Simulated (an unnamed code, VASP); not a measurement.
**Ta in VASP and in the unnamed code**

```xyz
1
Lattice="-1.7950 1.7950 1.4001 1.7950 -1.7950 1.4001 1.7950 1.7950 -1.4001" Properties=species:S:1:pos:R:3 pbc="T T T"
Ta    0.0000    0.0000    0.0000
```

Alike in both runs: task single point; functional r2SCAN; k mesh 28 × 28 × 28; occupations gaussian, width 0.15 eV; no spin polarisation.

```csv
,VASP,unnamed code
version,VASP 6.6.1,unnamed code
potentials or method,"VASP PAW PBE potentials, release 64 (Ta_pv)","scalar-relativistic, plane waves, PAW"
plane-wave cutoff (eV),520,500
valence electrons in the cell,11,13
```

|  | VASP | unnamed code | unnamed code less VASP |
| --- | --- | --- | --- |
| gap on the k mesh at the Fermi level (eV) | none | none | - |
| pressure (GPa) | 6.1 | 5.4 | -0.66 |
| traceless stress, the component that is largest in VASP (GPa) | 20.04 | 20.11 | +0.062 |

VASP's potentials were made for PBE, not for r2SCAN. A gap of «none» marks a metal or a gap that the smearing closes. VASP's potentials hold 11 valence electrons a cell and the unnamed code's 13, so a difference there can come from the potentials and not from the codes.

Neither program's run includes spin-orbit coupling.

How long it took:

- unnamed code: 24 s of wall time on 1 thread of an Intel Xeon Platinum 8488C (Sapphire Rapids), started by `dft run input.yaml --threads 1 --pin off --max-ram 2560MiB --backend cpu --events-out ev --progress --plain --runs-dir out`.

Each time is that of a single run on a host shared with other jobs, which can slow it. A run may also have computed things that aren't shown. The unnamed code was a development build.
